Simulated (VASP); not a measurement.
A run of VASP 6.6.1 is set up as follows.

File INCAR:

```
SYSTEM = Al2Cu
  PREC = Accurate
  ENCUT = 520
  EDIFF = 1E-6
  ISMEAR = 0
  SIGMA = 0.05
  LREAL = .FALSE.
  LASPH = .TRUE.
  NELM = 100
  ALGO = Fast
  ISIF = 2
  LWAVE = .FALSE.
  LCHARG = .FALSE.
  GGA = PE
  NBANDS = 26
```

KPOINTS

```
regular mesh
0
G
  10 10 10
  0 0 0
```

Contents of POSCAR:

```
Al2Cu
1.0
    0.0000000000      0.0000000000      4.6198271928
   -2.8735381975      2.8735381975      2.3099135964
   -2.8735381975     -2.8735381975      2.3099135964
Al Cu
4 2
Direct
    0.1581000000      0.5000000000      0.1838000000
    0.3419000000      0.8162000000      0.5000000000
    0.8419000000      0.5000000000      0.8162000000
    0.6581000000      0.1838000000      0.5000000000
    0.2500000000      0.0000000000      0.0000000000
    0.7500000000      0.0000000000      0.0000000000
```

Potentials or basis: VASP PAW PBE potentials, release 64 (Al, Cu).

Launch:

```sh
$ cat potpaw_PBE.64/Al/POTCAR potpaw_PBE.64/Cu/POTCAR > POTCAR
$ mpirun -np 1 vasp_std > vasp.out
```

Q: What does it give for the largest force?

A: 0.092 eV/Å.

Q: What does it give for the pressure?

A: 22.8 GPa.

Q: Predict the band gap on the k mesh.

A: Zero (bands 17 and 18 overlap by 4.84 eV).

Stress tensor (GPa, compression positive):
```
22.60  0.00  0.00
 0.00 22.60  0.00
 0.00  0.00 23.18
```

Caveat: the cell stands under pressure.

Cost: the PBE single point behind this (6 atoms in its input) took 1.9 min of wall time on one MPI rank of Intel Xeon 6975P-C (Granite Rapids). The host was shared, so the time is rough.
